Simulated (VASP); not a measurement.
# SiW30 (a cell with a defect) in VASP: single point with PBE

Aim: the single point of SiW30 (a cell with a defect) with PBE.

Everything below comes from runs of VASP 6.6.1. Logs are shortened: lines on timing, memory, paths and dates and some standing lists are left out, and cuts for length are marked.

## (1) The cell of the first run

The cell holds a defect, 31 atoms: a = 9.006 Å, b = 9.006 Å, c = 9.006 Å, α = 60.00°, β = 60.00°, γ = 60.00°.

## (2) Single point, PBE

Input file INCAR:

```
SYSTEM = SiW30
ALGO     = Normal         ! electronic algorithm
EDIFF    = 1E-6           ! SCF threshold, eV
ENCUT    = 400            ! plane-wave cutoff, eV
GGA      = PE             ! functional
GGA_COMPAT= .FALSE.      
ISIF     = 2              ! what is computed and relaxed
ISMEAR   = 1              ! smearing method
LASPH    = .TRUE.         ! aspherical terms in the spheres
LCHARG   = .FALSE.        ! write CHGCAR
LREAL    = Auto         
LWAVE    = .FALSE.        ! write WAVECAR
NBANDS   = 233            ! bands
NELM     = 120            ! most SCF steps
PREC     = Accurate       ! precision mode
SIGMA    = 0.1            ! smearing width, eV
```

Input file KPOINTS:

```
k-points
0
G
  1 1 1
  0 0 0
```

Input file POSCAR:

```
SiW30
1.0
    0.0000000000      6.3684112200      6.3684112200
    6.3684112200      0.0000000000      6.3684112200
    6.3684112200      6.3684112200      0.0000000000
W Si
30 1
Direct
    0.0008257162      0.0007886582      0.0010855926
    0.1295049851      0.1276984120      0.1242638034
    0.2507084491      0.2508265319      0.2536002221
    0.0001099960      0.0018254946      0.4994205603
    0.1214153693      0.1218509567      0.6296779309
    0.2511097265      0.2522790920      0.7475823774
    0.3809248361      0.3796650242      0.8619704052
   -0.0019007881      0.4988449851      0.0041617915
    0.1227375201      0.6254863046      0.1252720612
    0.2487165080      0.7507326137      0.2534938377
    0.3812624399      0.8649314263      0.3787643286
    0.0037220429      0.4939524775      0.5016862746
    0.1276299491      0.6234713593      0.6262423801
    0.2503411675      0.7501050631      0.7511453540
    0.3703745594      0.8777078469      0.8770701682
    0.4994853332     -0.0013230930      0.0030852279
    0.6242617448      0.1238074102      0.1259281903
    0.7523378806      0.2486667310      0.2522277448
    0.8664218295      0.3801069712      0.3787995807
    0.4923315081      0.0041686221      0.5034959881
    0.6228127178      0.1284160950      0.6262086983
    0.7498072651      0.2515074710      0.7509467958
    0.8780995458      0.3701559021      0.8766643370
    0.4959495219      0.4994968745      0.0050211111
    0.6231939746      0.6237996202      0.1313537193
    0.7495199878      0.7494733514      0.2548008356
    0.8778406116      0.8769249986      0.3695461739
    0.6255455030      0.6256566767      0.6260679253
    0.7504999811      0.7506526094      0.7520702314
    0.8734294642      0.8753242854      0.8811159968
    0.4045477610      0.4005678044      0.3875840323
```

Potentials or basis: VASP PAW PBE potentials, release 64 (W_sv, Si).

Started as:

```
$ cat potpaw_PBE.64/W_sv/POTCAR potpaw_PBE.64/Si/POTCAR > POTCAR
$ mpirun -np 1 vasp_gam > vasp.out
```

OUTCAR:

```text
SYSTEM = SiW30
   EDIFF = 1E-6
   ENCUT = 400
   GGA = PE
   ISIF = 2
   ISMEAR = 1
   LASPH = .TRUE.
   LREAL = Auto
   NELM = 120
   PREC = Accurate

 ion  position               nearest neighbor table
   1  0.001  0.001  0.001-  27 2.71  23 2.72  15 2.72   5 2.73  30 2.74   9 2.76  17 2.77   2 2.79
                            18 3.18  10 3.19  14 3.19  22 3.19   6 3.20  26 3.20
   2  0.130  0.128  0.124-  16 2.72   8 2.73   3 2.75   4 2.76   6 2.77  10 2.77  18 2.77   1 2.79
                            15 3.17  23 3.18  27 3.20   7 3.21  11 3.23  19 3.23
   3  0.251  0.251  0.254-  17 2.75   2 2.75   9 2.76   5 2.77  19 2.83  11 2.84   7 2.88  12 3.13
                            20 3.13  24 3.15   4 3.18   8 3.20  16 3.20  31 3.22
   4  0.000  0.002  0.499-   5 2.73   2 2.76  27 2.77  21 2.77  13 2.78  19 2.78  11 2.80  30 2.81
                            18 3.15  10 3.17   3 3.18  29 3.19  22 3.19  14 3.20
   5  0.121  0.122  0.630-  20 2.73   1 2.73   4 2.73  22 2.73  14 2.73  12 2.74   3 2.77   6 2.78
                            30 3.15  23 3.15  15 3.16  19 3.22  11 3.23
   6  0.251  0.252  0.748-  31 2.69  13 2.73  21 2.73   7 2.73  23 2.74  15 2.75   2 2.77   5 2.78
                            20 3.13  12 3.14   1 3.20   8 3.20  16 3.21
   7  0.381  0.380  0.862-  22 2.71  14 2.73   6 2.73  24 2.78  16 2.80   8 2.82   3 2.88  21 3.10
                            13 3.12  28 3.13   2 3.21  17 3.23   9 3.24
   8  0.998  0.499  0.004-   2 2.73   9 2.74  19 2.76  25 2.76  23 2.77  30 2.77  13 2.78   7 2.82
                            18 3.16  29 3.18  26 3.19   3 3.20   6 3.20  14 3.21
   9  0.123  0.625  0.125-   8 2.74  24 2.74  26 2.74  14 2.75   3 2.76   1 2.76  12 2.77  10 2.79
[... 29 lines left out ...]
  24  0.496  0.499  0.005-   9 2.74  17 2.76  25 2.78  15 2.78   7 2.78  28 2.79  23 2.81  31 2.86
                             3 3.15  14 3.18  10 3.18  22 3.20  18 3.21  29 3.22
  25  0.623  0.624  0.131-  10 2.75  16 2.76   8 2.76  18 2.76  26 2.76  24 2.78  29 2.79  31 2.83
                            11 3.11  19 3.12  30 3.20  15 3.23  23 3.24
  26  0.750  0.749  0.255-  11 2.71  19 2.72  27 2.73  28 2.73   9 2.74  30 2.75  17 2.75  25 2.76
                            12 3.19   8 3.19  16 3.20   1 3.20  20 3.21
  27  0.878  0.877  0.370-   1 2.71  26 2.73  10 2.73  18 2.73   4 2.77  29 2.81  12 2.82  20 2.84
                             9 3.16  17 3.17   2 3.20  28 3.21  13 3.23  21 3.24
  28  0.626  0.626  0.626-  26 2.73  22 2.75  14 2.76  29 2.76  12 2.78  20 2.78  24 2.79   7 3.13
                            11 3.13  19 3.14  15 3.20  23 3.20  27 3.21
  29  0.750  0.751  0.752-  28 2.76  30 2.77  13 2.77  21 2.78  25 2.79  15 2.80  23 2.80  27 2.81
                            16 3.18   8 3.18   4 3.19  24 3.22  20 3.23  12 3.23
  30  0.873  0.875  0.881-   1 2.74  26 2.75  16 2.75  22 2.77   8 2.77  29 2.77  14 2.77   4 2.81
                            17 3.14   9 3.14   5 3.15  25 3.20  21 3.22  13 3.23
  31  0.405  0.401  0.388-  18 2.59  10 2.61   6 2.69  25 2.83  24 2.86  21 2.94  20 2.96  13 2.97
                            12 2.99   3 3.22

  LATTYP: Found a face centered cubic cell.
 ALAT       =    12.7368224400

  Lattice vectors:

 A1 = (   0.0000000000,   6.3684112200,   6.3684112200)
 A2 = (   6.3684112200,   0.0000000000,   6.3684112200)
 A3 = (   6.3684112200,   6.3684112200,   0.0000000000)

Analysis of symmetry for initial positions (statically):
=====================================================================
 Subroutine PRICEL returns:
 Original cell was already a primitive cell.

 Routine SETGRP: Setting up the symmetry group for a
 face centered cubic supercell.

 Subroutine GETGRP returns: Found  1 space group operations
 (whereof  1 operations were pure point group operations)
 out of a pool of 48 trial point group operations.

The static configuration has the point symmetry C_1 .

Analysis of symmetry for dynamics (positions and initial velocities):
=====================================================================
 Subroutine PRICEL returns:
 Original cell was already a primitive cell.

 Routine SETGRP: Setting up the symmetry group for a
 face centered cubic supercell.

 Subroutine GETGRP returns: Found  1 space group operations
 (whereof  1 operations were pure point group operations)
 out of a pool of 48 trial point group operations.

The dynamic configuration has the point symmetry C_1 .

 Subroutine INISYM returns: Found  1 space group operations
 (whereof  1 operations are pure point group operations),
 and found     1 'primitive' translations

----------------------------------------------------------------------------------------

                                     Primitive cell

  volume of cell :     516.5630

  direct lattice vectors                    reciprocal lattice vectors
     0.000000000  6.368411220  6.368411220    -0.078512518  0.078512518  0.078512518
     6.368411220  0.000000000  6.368411220     0.078512518 -0.078512518  0.078512518
     6.368411220  6.368411220  0.000000000     0.078512518  0.078512518 -0.078512518

  length of vectors
     9.006293518  9.006293518  9.006293518     0.135987670  0.135987670  0.135987670

  position of ions in fractional coordinates (direct lattice)
     0.000825716  0.000788658  0.001085593
     0.129504985  0.127698412  0.124263803
     0.250708449  0.250826532  0.253600222
     0.000109996  0.001825495  0.499420560
     0.121415369  0.121850957  0.629677931
     0.251109726  0.252279092  0.747582377
[... 23 lines left out ...]
     0.873429464  0.875324285  0.881115997
     0.404547761  0.400567804  0.387584032

  ion indices of the primitive-cell ions
   primitive index   ion index
                 1           1
                 2           2
                 3           3
                 4           4
                 5           5
                 6           6
[... 23 lines left out ...]
                30          30
                31          31

----------------------------------------------------------------------------------------

 KPOINTS: k-points

Automatic generation of k-mesh.
 Grid dimensions read from file:
 generate k-points for:    1    1    1

 Generating k-lattice:

  Cartesian coordinates                     Fractional coordinates (reciprocal lattice)
    -0.078512518  0.078512518  0.078512518     1.000000000  0.000000000  0.000000000
     0.078512518 -0.078512518  0.078512518     0.000000000  1.000000000  0.000000000
     0.078512518  0.078512518 -0.078512518     0.000000000  0.000000000  1.000000000

  Length of vectors
     0.135987670  0.135987670  0.135987670

  Shift w.r.t. Gamma in fractional coordinates (k-lattice)
     0.000000000  0.000000000  0.000000000

 Subroutine IBZKPT returns following result:
 ===========================================

 Found      1 irreducible k-points:

 Following reciprocal coordinates:
            Coordinates               Weight
  0.000000  0.000000  0.000000      1.000000
   k-points           NKPTS =      1   k-points in BZ     NKDIM =      1   number of bands    NBANDS=    233
   number of dos      NEDOS =    301   number of ions     NIONS =     31
   total plane-waves  NPLWV = 216000
   dimension x,y,z NGX =    60 NGY =   60 NGZ =   60
   dimension x,y,z NGXF=   120 NGYF=  120 NGZF=  120
   ions per type =              30   1
   NGX,Y,Z   is equivalent  to a cutoff of  11.08, 11.08, 11.08 a.u.
   NGXF,Y,Z  is equivalent  to a cutoff of  22.15, 22.15, 22.15 a.u.
 SYSTEM =  SiW30
   PREC   = accura    normal or accurate (medium, high low for compatibility)
   ISTART =      0    job   : 0-new  1-cont  2-samecut
   ICHARG =      2    charge: 1-file 2-atom 10-const
   ISPIN  =      1    spin polarized calculation?
   LNONCOLLINEAR =      F non collinear calculations
   LSORBIT =      F    spin-orbit coupling
   LASPH  =      T    aspherical Exc in radial PAW
   ENCUT  =  400.0 eV  29.40 Ry    5.42 a.u.  14.69 14.69 14.69*2*pi/ulx,y,z
   NELM   =    120;   NELMIN=  2; NELMDL= -5     # of ELM steps
   EDIFF  = 0.1E-05   stopping-criterion for ELM
   LREAL  =      T    real-space projection
   EDIFFG = 0.1E-04   stopping-criterion for IOM
   NSW    =      0    number of steps for IOM
   IBRION =     -1    ionic relax: 0-MD 1-quasi-New 2-CG
   NFREE  =      0    steps in history (QN), initial steepest desc. (CG)
   ISIF   =      2    stress and relaxation
   ISYM   =      2    0-nonsym 1-usesym 2-fastsym
   POTIM  = 0.5000    time-step for ionic-motion
   TEBEG  =    0.0;   TEEND  =   0.0 temperature during run
   PSTRESS=    0.0 pullay stress
   NELECT =     424.0000    total number of electrons
   NUPDOWN=      -1.0000    fix difference up-down
   EMIN   =  10.00;   EMAX   =-10.00  energy-range for DOS
   EFERMI =   0.00;   METHOD = LEGACY
   ISMEAR =     1;   SIGMA  =   0.10  broadening in eV -4-tet -1-fermi 0-gaus
   EFERMI_NEDOS =   21; number of points for ismear=-14 and -15
   IALGO  =     38    algorithm
   IMIX   =      4    mixing-type and parameters
     AMIX     =   0.40;   BMIX     =  1.00
     AMIX_MAG =   1.60;   BMIX_MAG =  1.00
  volume/ion in A,a.u.               =      16.66       112.45
  Fermi-wavevector in a.u.,A,eV,Ry     =   1.532812  2.896596 31.967079  2.349514
  Thomas-Fermi vector in A             =   2.639966
   LORBIT       =      0    0 simple, 1 ext, 2 COOP (PROOUT), +10 PAW based schemes
   GGA     = PE    functional components
   LHFCALC =     F    Hartree Fock is set to
   AEXX    =    0.0000 exact exchange contribution
   IVDW    =     0    specifies the selected vdW correction
   LEPSILON=     F    determine dielectric tensor
   LRPA    =     F    only Hartree local field effects (RPA)
 non-spin polarized calculation
 Methfessel and Paxton  Order N= 1 SIGMA  =   0.10
  energy-cutoff  :      400.00
  volume of cell :      516.56
 maximum number of plane-waves:      4689
 NGX is ok and might be reduce to    60
   NGX = 29   NGY = 29   NGZ = 29

 number of electron     424.0000026 magnetization

 Free energy of the ion-electron system (eV)
  ---------------------------------------------------
  ext. energy  EPLUGINS =         0.00000000
  ---------------------------------------------------
  free energy    TOTEN  =      -396.72574235 eV

  energy without entropy =     -396.69629953  energy(sigma->0) =     -396.71592808

 E-fermi :  10.8039     XC(G=0): -13.2121

 val. band max:       10.7681275839   @ k =   0.0000   0.0000   0.0000
 cond. band min:      10.8401325914   @ k =   0.0000   0.0000   0.0000
 fundamental gap:      0.0720050074
 Fermi energy:        10.8038995363

 k-point     1 :       0.0000    0.0000    0.0000
  band No.  band energies     occupation
      1     -63.5751      2.00000
      2     -63.5399      2.00000
      3     -63.4583      2.00000
      4     -63.4328      2.00000
      5     -63.4111      2.00000
      6     -63.4043      2.00000
[... 216 lines left out ...]
    223      12.2183     -0.00000
    224      12.3398     -0.00000
 [bands above 224 left out]

------------------------ aborting loop because EDIFF is reached ----------------------------------------

  FORCE on cell =-STRESS in cart. coord.  units (eV):
  Direction    XX          YY          ZZ          XY          YZ          ZX
  --------------------------------------------------------------------------------------
  -------------------------------------------------------------------------------------
  Total      -40.1913257    -41.2326001    -43.1799016     -0.5481750      1.7458848      0.8328786
  in kB     -124.6578470   -127.8874750   -133.9272461     -1.7002254      5.4150551      2.5832652
  external PRESSURE =    -128.8241894 kB  Pullay stress =       0.0000000 kB

 VOLUME and BASIS-vectors are now :
 -----------------------------------------------------------------------------
  energy-cutoff  :      400.00
  volume of cell :      516.56
      direct lattice vectors                 reciprocal lattice vectors
     0.000000000  6.368411220  6.368411220    -0.078512518  0.078512518  0.078512518
     6.368411220  0.000000000  6.368411220     0.078512518 -0.078512518  0.078512518
     6.368411220  6.368411220  0.000000000     0.078512518  0.078512518 -0.078512518

 POSITION                                       TOTAL-FORCE (eV/Angst)
 -----------------------------------------------------------------------------------
      0.01194      0.01217      0.01028         0.037492      0.014866      0.024021
      1.60460      1.61610      1.63798         0.003043     -0.014308     -0.002744
      3.21240      3.21165      3.19398         0.004410      0.023585      0.006653
      3.19214      3.18122      0.01233        -0.009643      0.007392     -0.005304
      4.78604      4.78327      1.54922         0.006389      0.015001      0.008716
      6.36753      6.36008      3.20579         0.002305     -0.002318      0.030622
[... 23 lines left out ...]
     11.18573     11.17367     11.13678         0.001821      0.022269      0.013449
      5.01927      5.04462      5.12731        -0.252917     -0.245973     -0.218495
 -----------------------------------------------------------------------------------
    total drift:                                0.002422      0.004102      0.009858

  FREE ENERGIE OF THE ION-ELECTRON SYSTEM (eV)
  ---------------------------------------------------
  free  energy   TOTEN  =      -396.7257423498 eV

  energy  without entropy=     -396.6962995272  energy(sigma->0) =     -396.71592808
```

It took 9.7 min on 1 thread of Intel Xeon 8259CL, shared host; peak memory 0.49 GiB.

Results:

```
Free energy   : -396.7257 eV
Pressure      : -12.9 GPa
Largest force : 0.415 eV/Å
```

Forces in eV/Å, atoms in the order of the input:
```
W    0.037  0.015  0.024
W    0.003 -0.014 -0.003
W    0.004  0.024  0.007
W   -0.010  0.007 -0.005
W    0.006  0.015  0.009
W    0.002 -0.002  0.031
W    0.013 -0.027  0.022
W   -0.007  0.001  0.015
W    0.012  0.021  0.012
W    0.008  0.026  0.012
W    0.003  0.000 -0.029
W   -0.009  0.017  0.000
W    0.008  0.028  0.021
W    0.019  0.012  0.014
W    0.023  0.001  0.002
W   -0.014 -0.004 -0.002
W    0.010  0.018  0.013
W    0.031  0.009  0.016
W    0.024 -0.019 -0.016
W   -0.002  0.015  0.013
W    0.027  0.013  0.027
W    0.011  0.008  0.009
W    0.004  0.005 -0.014
W   -0.015  0.026  0.007
W    0.030  0.039  0.006
W    0.016  0.002  0.012
W    0.019 -0.006  0.010
W   -0.006 -0.024 -0.022
W    0.003  0.019  0.012
W    0.002  0.022  0.013
Si  -0.253 -0.246 -0.218
```

Stress tensor (GPa, compression positive):
```
-12.47  -0.17   0.26
 -0.17 -12.79   0.54
  0.26   0.54 -13.39
```

Caveat: the k points lie up to 0.85 Å⁻¹ apart; spin-orbit coupling is left out, which moves the levels of the heavy elements.
